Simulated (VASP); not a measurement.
# Ge3N4 (P6_3/m) in VASP: electric field gradients with r2SCAN

Aim: the electric field gradients of Ge3N4 with r2SCAN.

Program: VASP 6.6.1. These are calculated values, not measurements. Logs are shortened: lines on timing, memory, paths and dates and some standing lists are left out, and cuts for length are marked.

## Step 1: The cell of the first run

The structure is hexagonal, space group P6_3/m (No. 176). The conventional cell has a = 8.051 Å, b = 8.051 Å, c = 3.084 Å, α = 90.00°, β = 90.00°, γ = 120.00°. Ge (site symmetry m) has 4 N at 1.84 to 1.85 Å within 2.4 Å. N (site symmetry -6) has 3 Ge at 1.84 Å within 2.4 Å. N (site symmetry m) has 3 Ge at 1.84 to 1.85 Å within 2.4 Å.

## Step 2: Electric field gradients, r2SCAN

The input, POSCAR:

```
Ge3N4
1.0
    8.0509314886      0.0000000000      0.0000000000
   -4.0254657443      6.9723111933      0.0000000000
    0.0000000000      0.0000000000      3.0835213900
Ge N
6 8
Direct
    0.8314481281      0.2379045493      0.7500000000
    0.5935435788      0.8314481281      0.2500000000
    0.2379045493      0.4064564212      0.2500000000
    0.7620954507      0.5935435788      0.7500000000
    0.4064564212      0.1685518719      0.7500000000
    0.1685518719      0.7620954507      0.2500000000
    0.6666666667      0.3333333333      0.7500000000
    0.3333333333      0.6666666667      0.2500000000
    0.6701818629      0.9750653625      0.7500000000
    0.6951165004      0.6701818629      0.2500000000
    0.9750653625      0.3048834996      0.2500000000
    0.0249346375      0.6951165004      0.7500000000
    0.3298181371      0.0249346375      0.2500000000
    0.3048834996      0.3298181371      0.7500000000
```

The input, INCAR.step1:

```
  PREC = Accurate
  ENCUT = 580
  ISMEAR = -1
  SIGMA = 0.02
  LREAL = False
  LASPH = True
  NELM = 120
  NBANDS = 75
  GGA = PE
  ALGO = Normal
  EDIFF = 1E-5
  LWAVE = True
  LCHARG = False
  GGA_COMPAT = False
```

The input, INCAR.step2:

```
  PREC = Accurate
  ENCUT = 580
  EDIFF = 1E-7
  ISMEAR = -1
  SIGMA = 0.02
  LREAL = False
  LASPH = True
  NELM = 120
  ALGO = Normal
  ISIF = 2
  LWAVE = False
  LCHARG = False
  METAGGA = R2SCAN
  LMIXTAU = True
  LEFG = True
  NBANDS = 75
  ISTART = 1
  GGA_COMPAT = False
```

The input, KPOINTS:

```
regular mesh
0
Gamma
  4 4 9
```

Potentials or basis: VASP PAW PBE potentials, release 64 (Ge_d, N).

Started as:

```console
cat potpaw_PBE.64/Ge_d/POTCAR potpaw_PBE.64/N/POTCAR > POTCAR
cp INCAR.step1 INCAR
mpirun -np 1 vasp_std > vasp.out
cp INCAR.step2 INCAR
mpirun -np 1 vasp_std > vasp.out
```

OUTCAR:

```text
PREC = Accurate
   ENCUT = 580
   EDIFF = 1E-7
   ISMEAR = -1
   LREAL = False
   LASPH = True
   NELM = 120
   ISIF = 2
   METAGGA = R2SCAN
   ISTART = 1

 ion  position               nearest neighbor table
   1  0.831  0.238  0.750-   7 1.84  11 1.84  11 1.84   9 1.85
   2  0.594  0.831  0.250-   8 1.84   9 1.84   9 1.84  10 1.85
   3  0.238  0.406  0.250-   8 1.84  14 1.84  14 1.84  11 1.85
   4  0.762  0.594  0.750-   7 1.84  10 1.84  10 1.84  12 1.85
   5  0.406  0.169  0.750-   7 1.84  13 1.84  13 1.84  14 1.85
   6  0.169  0.762  0.250-   8 1.84  12 1.84  12 1.84  13 1.85
   7  0.667  0.333  0.750-   1 1.84   5 1.84   4 1.84
   8  0.333  0.667  0.250-   6 1.84   2 1.84   3 1.84
   9  0.670  0.975  0.750-   2 1.84   2 1.84   1 1.85
  10  0.695  0.670  0.250-   4 1.84   4 1.84   2 1.85
  11  0.975  0.305  0.250-   1 1.84   1 1.84   3 1.85
  12  0.025  0.695  0.750-   6 1.84   6 1.84   4 1.85
  13  0.330  0.025  0.250-   5 1.84   5 1.84   6 1.85
  14  0.305  0.330  0.750-   3 1.84   3 1.84   5 1.85

  LATTYP: Found a hexagonal cell.
 ALAT       =     8.0509314886
 C/A-ratio  =     0.3830018172

  Lattice vectors:

 A1 = (   8.0509314886,   0.0000000000,   0.0000000000)
 A2 = (  -4.0254657443,   6.9723111933,   0.0000000000)
 A3 = (   0.0000000000,   0.0000000000,   3.0835213900)

Analysis of symmetry for initial positions (statically):
=====================================================================
 Subroutine PRICEL returns:
 Original cell was already a primitive cell.

 Routine SETGRP: Setting up the symmetry group for a
 hexagonal supercell.

 Subroutine GETGRP returns: Found 12 space group operations
 (whereof  6 operations were pure point group operations)
 out of a pool of 24 trial point group operations.

The static configuration has the point symmetry S_6 .
 The point group associated with its full space group is C_6h.

Analysis of symmetry for dynamics (positions and initial velocities):
=====================================================================
 Subroutine PRICEL returns:
 Original cell was already a primitive cell.

 Routine SETGRP: Setting up the symmetry group for a
 hexagonal supercell.

 Subroutine GETGRP returns: Found 12 space group operations
 (whereof  6 operations were pure point group operations)
 out of a pool of 24 trial point group operations.

The dynamic configuration has the point symmetry S_6 .
 The point group associated with its full space group is C_6h.

 Subroutine INISYM returns: Found 12 space group operations
 (whereof  6 operations are pure point group operations),
 and found     1 'primitive' translations

----------------------------------------------------------------------------------------

                                     Primitive cell

  volume of cell :     173.0892

  direct lattice vectors                    reciprocal lattice vectors
     8.050931489  0.000000000  0.000000000     0.124209230  0.071712232  0.000000000
    -4.025465744  6.972311193  0.000000000     0.000000000  0.143424465  0.000000000
     0.000000000  0.000000000  3.083521390     0.000000000  0.000000000  0.324304545

  length of vectors
     8.050931489  8.050931489  3.083521390     0.143424465  0.143424465  0.324304545

  position of ions in fractional coordinates (direct lattice)
     0.831448128  0.237904549  0.750000000
     0.593543579  0.831448128  0.250000000
     0.237904549  0.406456421  0.250000000
     0.762095451  0.593543579  0.750000000
     0.406456421  0.168551872  0.750000000
     0.168551872  0.762095451  0.250000000
     0.666666667  0.333333333  0.750000000
     0.333333333  0.666666667  0.250000000
     0.670181863  0.975065362  0.750000000
     0.695116500  0.670181863  0.250000000
     0.975065362  0.304883500  0.250000000
     0.024934638  0.695116500  0.750000000
[... 115 lines left out ...]
   LEPSILON=     F    determine dielectric tensor
   LRPA    =     F    only Hartree local field effects (RPA)
 non-spin polarized calculation
  energy-cutoff  :      580.00
  volume of cell :      173.09
 maximum number of plane-waves:      5538
 NGX is ok and might be reduce to    64

 number of electron     124.0000014 magnetization

 Free energy of the ion-electron system (eV)
  ---------------------------------------------------
  ext. energy  EPLUGINS =         0.00000000
  ---------------------------------------------------
  free energy    TOTEN  =      -158.94896202 eV

  energy without entropy =     -158.94896202  energy(sigma->0) =     -158.94896202

 E-fermi :   5.2715     XC(G=0): -11.7592

 val. band max:        4.7803427121   @ k =   0.0000   0.0000   0.0000
 cond. band min:       7.3634897654   @ k =   0.0000   0.0000   0.0000
 fundamental gap:      2.5831470533
 Fermi energy:         5.2715411343

 k-point     1 :       0.0000    0.0000    0.0000
  band No.  band energies     occupation
      1     -20.3673      2.00000
      2     -20.3374      2.00000
      3     -20.3374      2.00000
      4     -20.3356      2.00000
      5     -20.2910      2.00000
      6     -20.2885      2.00000
[... 1529 lines left out ...]
     73      12.5214      0.00000
     74      12.6685      0.00000
 [bands above 74 left out]

------------------------ aborting loop because EDIFF is reached ----------------------------------------

  FORCE on cell =-STRESS in cart. coord.  units (eV):
  Direction    XX          YY          ZZ          XY          YZ          ZX
  --------------------------------------------------------------------------------------
  -------------------------------------------------------------------------------------
  Total       -0.2155873     -0.2155873     -0.2225100      0.0000260      0.0000000      0.0000000
  in kB       -1.9955562     -1.9955562     -2.0596350      0.0002407      0.0000000      0.0000000
  external PRESSURE =      -2.0169158 kB  Pullay stress =       0.0000000 kB

 VOLUME and BASIS-vectors are now :
 -----------------------------------------------------------------------------
  energy-cutoff  :      580.00
  volume of cell :      173.09
      direct lattice vectors                 reciprocal lattice vectors
     8.050931489  0.000000000  0.000000000     0.124209230  0.071712232  0.000000000
    -4.025465744  6.972311193  0.000000000     0.000000000  0.143424465  0.000000000
     0.000000000  0.000000000  3.083521390     0.000000000  0.000000000  0.324304545

 POSITION                                       TOTAL-FORCE (eV/Angst)
 -----------------------------------------------------------------------------------
      5.73626      1.65874      2.31264        -0.046296     -0.016088      0.000000
      1.43161      5.79712      0.77088        -0.009216     -0.048138      0.000000
      0.27918      2.83394      0.77088        -0.037081      0.032050     -0.000000
      3.74629      4.13837      2.31264         0.037081     -0.032050     -0.000000
      2.59385      1.17520      2.31264         0.009216      0.048138     -0.000000
     -1.71079      5.31357      0.77088         0.046296      0.016088     -0.000000
      4.02547      2.32410      2.31264        -0.000000      0.000000      0.000000
     -0.00000      4.64821      0.77088        -0.000000      0.000000      0.000000
      1.47050      6.79846      2.31264         0.012849     -0.054580     -0.000000
      2.89854      4.67272      0.77088         0.053692     -0.016163      0.000000
      6.62289      2.12574      0.77088        -0.040844     -0.038417      0.000000
     -2.59742      4.84657      2.31264         0.040844      0.038417     -0.000000
      2.55497      0.17385      0.77088        -0.012849      0.054580     -0.000000
      1.12692      2.29959      2.31264        -0.053692      0.016163     -0.000000
 -----------------------------------------------------------------------------------
    total drift:                                0.000000      0.000000     -0.000000

  FREE ENERGIE OF THE ION-ELECTRON SYSTEM (eV)
  ---------------------------------------------------
  free  energy   TOTEN  =      -158.9489620186 eV

  energy  without entropy=     -158.9489620186  energy(sigma->0) =     -158.94896202

 Electric field gradients (V/A^2)
---------------------------------------------------------------------
 ion       V_xx      V_yy      V_zz      V_xy      V_xz      V_yz
---------------------------------------------------------------------
   1     -14.239    23.815    -9.576    10.201     0.000    -0.000
   2       5.468     4.110    -9.578   -21.575     0.000     0.000
   3      23.134   -13.556    -9.578    11.379     0.000     0.000
   4      23.134   -13.556    -9.578    11.379    -0.000     0.000
   5       5.468     4.110    -9.578   -21.575    -0.000     0.000
   6     -14.239    23.815    -9.576    10.201    -0.000     0.000
   7      39.396    39.394   -78.789    -0.000     0.000    -0.000
   8      39.396    39.394   -78.789    -0.000     0.000    -0.000
   9     -78.416    35.353    43.063     9.443     0.000     0.000
  10      -1.266   -41.795    43.062   -53.983    -0.000    -0.000
  11      15.088   -58.150    43.062    44.542     0.000     0.000
  12      15.088   -58.150    43.062    44.542     0.000     0.000
  13     -78.416    35.353    43.063     9.443    -0.000     0.000
  14      -1.266   -41.795    43.062   -53.983     0.000    -0.000
---------------------------------------------------------------------

 Electric field gradients after diagonalization (V/A^2)
 (convention: |V_zz| > |V_xx| > |V_yy|)
----------------------------------------------------------------------
 ion       V_xx      V_yy      V_zz     asymmetry (V_yy - V_xx)/ V_zz
----------------------------------------------------------------------
   1     -16.801    -9.576    26.377       0.274
   2     -16.797    -9.578    26.375       0.274
   3     -16.799    -9.578    26.377       0.274
   4     -16.799    -9.578    26.377       0.274
   5     -16.797    -9.578    26.375       0.274
   6     -16.801    -9.576    26.377       0.274
   7      39.396    39.394   -78.789       0.000
   8      39.396    39.394   -78.789       0.000
   9      43.063    36.132   -79.194       0.088
  10      43.062    36.130   -79.192       0.088
  11      43.062    36.131   -79.194       0.088
  12      43.062    36.131   -79.194       0.088
  13      43.063    36.132   -79.194       0.088
  14      43.062    36.130   -79.192       0.088
----------------------------------------------------------------------

           NMR quadrupolar parameters

 Cq : quadrupolar parameter    Cq=e*Q*V_zz/h
 eta: asymmetry parameters     (V_yy - V_xx)/ V_zz
 Q  : nuclear electric quadrupole moment in mb (millibarn)
----------------------------------------------------------------------
 ion       Cq(MHz)       eta       Q (mb)
----------------------------------------------------------------------
   1       0.064       0.274       1.000
   2       0.064       0.274       1.000
   3       0.064       0.274       1.000
   4       0.064       0.274       1.000
   5       0.064       0.274       1.000
   6       0.064       0.274       1.000
   7      -0.191       0.000       1.000
   8      -0.191       0.000       1.000
   9      -0.191       0.088       1.000
  10      -0.191       0.088       1.000
  11      -0.191       0.088       1.000
  12      -0.191       0.088       1.000
  13      -0.191       0.088       1.000
  14      -0.191       0.088       1.000
----------------------------------------------------------------------
```

Wall time 14 min (1 thread of Intel Xeon Platinum 8488C (Sapphire Rapids), shared host); peak memory 0.47 GiB.

Results:

* Free energy: -158.9490 eV
* Pressure: -0.2 GPa
* Largest force: 0.056 eV/Å
* Band gap on the k mesh: 2.58 eV
* Largest electric field gradient by atom: Ge +26.4; N -78.8, -79.2 (each value once) V/Å²

Forces in eV/Å, atoms in the order of the input:
```
Ge  -0.046 -0.016  0.000
Ge  -0.009 -0.048  0.000
Ge  -0.037  0.032  0.000
Ge   0.037 -0.032  0.000
Ge   0.009  0.048  0.000
Ge   0.046  0.016  0.000
N    0.000  0.000  0.000
N    0.000  0.000  0.000
N    0.013 -0.055  0.000
N    0.054 -0.016  0.000
N   -0.041 -0.038  0.000
N    0.041  0.038  0.000
N   -0.013  0.055  0.000
N   -0.054  0.016  0.000
```

Levels at points of the mesh, in eV from the valence-band top:
| k point | band 58 | band 59 | band 60 | band 61 | band 62 | band 63 | band 64 | band 65 | band 66 | band 67 |
| --- | --- | --- | --- | --- | --- | --- | --- | --- | --- | --- |
| (0.00, 0.00, 0.00) | -0.86 | -0.86 | -0.47 | -0.24 | 0.00 | 2.58 | 3.98 | 3.98 | 4.19 | 4.46 |
| (0.50, 0.00, 0.00) | -1.23 | -1.10 | -0.52 | -0.12 | -0.05 | 3.72 | 3.95 | 4.39 | 4.44 | 4.59 |

Electric field gradients, principal values (V/Å²):
```
atom   least   middle  greatest (by size)
1 Ge  -9.576  -16.801              26.377
2 Ge  -9.578  -16.797              26.375
3 Ge  -9.578  -16.799              26.377
4 Ge  -9.578  -16.799              26.377
5 Ge  -9.578  -16.797              26.375
6 Ge  -9.576  -16.801              26.377
 7 N  39.394   39.396             -78.789
 8 N  39.394   39.396             -78.789
 9 N  36.132   43.063             -79.194
10 N  36.130   43.062             -79.192
11 N  36.131   43.062             -79.194
12 N  36.131   43.062             -79.194
13 N  36.132   43.063             -79.194
14 N  36.130   43.062             -79.192
```

Caveat: without QUAD_EFG the Cq values of the log hold for a quadrupole moment of 1 mb, not for the nuclei; the PAW data sets were made with another functional, which shifts forces and pressure a little.
